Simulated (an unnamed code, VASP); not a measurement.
Two plane-wave programs on C

```
CELL_PARAMETERS angstrom
0.00000 1.78011 1.78011
1.78011 0.00000 1.78011
1.78011 1.78011 0.00000
ATOMIC_POSITIONS crystal
C 0.87500 0.87500 0.87500
C 0.12500 0.12500 0.12500
```

Alike in both runs: functional r2SCAN; k mesh 16 × 16 × 16; occupations fermi-dirac, width 0.02 eV; no spin polarisation.

The unnamed code relaxed the structure, and its values are those at the end. VASP's run is a single point on that final structure, the one shown.

```csv
,VASP,unnamed code
version,VASP 6.6.1,unnamed code
potentials or method,"VASP PAW PBE potentials, release 64 (C_h)","PAW with the unnamed code's default frozen-core files, scalar-relativistic"
plane-wave cutoff (eV),1430,500
valence electrons in the cell,8,8
```

VASP gave:

| Item | Value |
| --- | --- |
| gap on the k mesh at the Fermi level (eV) | 4.37 |
| pressure (GPa) | -0.6 |

Q: What did the unnamed code give for the same quantities?

A: gap on the k mesh at the Fermi level (eV): 4.37; pressure (GPa): 0.0.

VASP's potentials were made for PBE, not for r2SCAN.

Cost of the runs:

- unnamed code: 3.4 s of wall time on 2 threads of an Intel Xeon Platinum 8488C (Sapphire Rapids), started by `dft run input.yaml --threads 2 --pin off --max-ram 4096MiB --backend cpu --events-out ev --progress --plain --runs-dir out`.

Each time is that of a single run on a shared host, so it is rough. The unnamed code's time covers its whole relaxation, of 4 steps. The unnamed code was a development build. These times show the scale of the cost.
